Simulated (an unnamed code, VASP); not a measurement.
# TaZn2B3 in VASP and in the unnamed code

Contents of INCAR:

```
SYSTEM = TaZn2B3
PREC = Accurate
ENCUT = 600
EDIFF = 1E-6
ISMEAR = 0
SIGMA = 0.1
LREAL = .False.
LASPH = .True.
NELM = 60
ALGO = Normal
ISIF = 3
LWAVE = .False.
LCHARG = .False.
GGA = PE
IBRION = 2
NSW = 100
EDIFFG = -0.01
```

The input KPOINTS:

```
Automatic mesh
0
Gamma
  12 12 12
  0 0 0
```

Contents of POSCAR:

```
TaZn2B3
1.0
    4.6667893245      0.0000000000      0.0000000000
   -2.3333946622      4.0415581091      0.0000000000
    0.0000000000      0.0000000000      3.4515033629
Ta Zn B
1 2 3
Direct
    0.0000000000      0.0000000000      0.0000000000
    0.6666666667      0.3333333333      0.0000000000
    0.3333333333      0.6666666667      0.0000000000
    0.0000000000      0.5000000000      0.5000000000
    0.5000000000      0.5000000000      0.5000000000
    0.5000000000      0.0000000000      0.5000000000
```

Input for the unnamed code:

```yaml
crystal:
  lattice:
    - [4.6667893245, 0.0, 0.0]
    - [-2.3333946622, 4.0415581091, 0.0]
    - [0.0, 0.0, 3.4515033629]
  atoms:
    - { symbol: Ta, position: [0.0, 0.0, 0.0] }
    - { symbol: Zn, position: [0.6666666667, 0.3333333333, 0.0] }
    - { symbol: Zn, position: [0.3333333333, 0.6666666667, 0.0] }
    - { symbol: B, position: [0.0, 0.5, 0.5] }
    - { symbol: B, position: [0.5, 0.5, 0.5] }
    - { symbol: B, position: [0.5, 0.0, 0.5] }
basis:
  ecutwfc: 420
kpoints:
  mp_grid: { grid: [12, 12, 12] }
hamiltonian:
  xc: pbe
scf:
  occupations: { method: gaussian, width: 0.1 }
output:
  forces: true
  stress: true
  eigenvalues: true
relax:
  adjacent_minimum: "off"
  f_tol: 0.01
  max_steps: 80
  cell: { stress_tol: 0.05 }
```

Change from the starting cell: species swapped into the LaCo3Ni2 type (P6/mmm, No. 191).

Alike in both runs: task relaxation of cell and atoms; functional PBE; k mesh 12 × 12 × 12; occupations gaussian, width 0.1 eV; no spin polarisation.

|  | VASP | unnamed code |
| --- | --- | --- |
| version | VASP 6.6.1 | unnamed code |
| potentials or method | VASP PAW PBE potentials, release 64 (Ta_pv, Zn, B) | scalar-relativistic, plane waves, PAW |
| plane-wave cutoff (eV) | 600 | 420 |
| valence electrons in the cell | 44 | 46 |

The unnamed code gave:

* gap on the k mesh at the Fermi level, each at its own relaxed structure (eV): none
* relaxed volume (Å³/atom): 10.84
* relaxed length of the cell vector where the two differ most in proportion (Å): 3.446

**Question.** Estimate VASP's values.

**Answer.** gap on the k mesh at the Fermi level, each at its own relaxed structure (eV): none; relaxed volume (Å³/atom): 10.87; relaxed length of the cell vector where the two differ most in proportion (Å): 3.452.

A gap of «none» marks a metal or a gap that the smearing closes. VASP's potentials hold 44 valence electrons a cell and the unnamed code's 46, so a difference there can come from the potentials and not from the codes.

Neither program's run includes spin-orbit coupling.

How long it took:

- unnamed code: 79 s of wall time on 1 thread of an Arm Neoverse V1, started by `dft run input.yaml --threads 1 --pin off --max-ram 2560MiB --backend cpu --events-out ev --progress --plain --runs-dir out`.

Each time is that of a single run on a shared host, so it is rough. The unnamed code's time covers its whole relaxation, of 4 steps. The unnamed code was a development build.
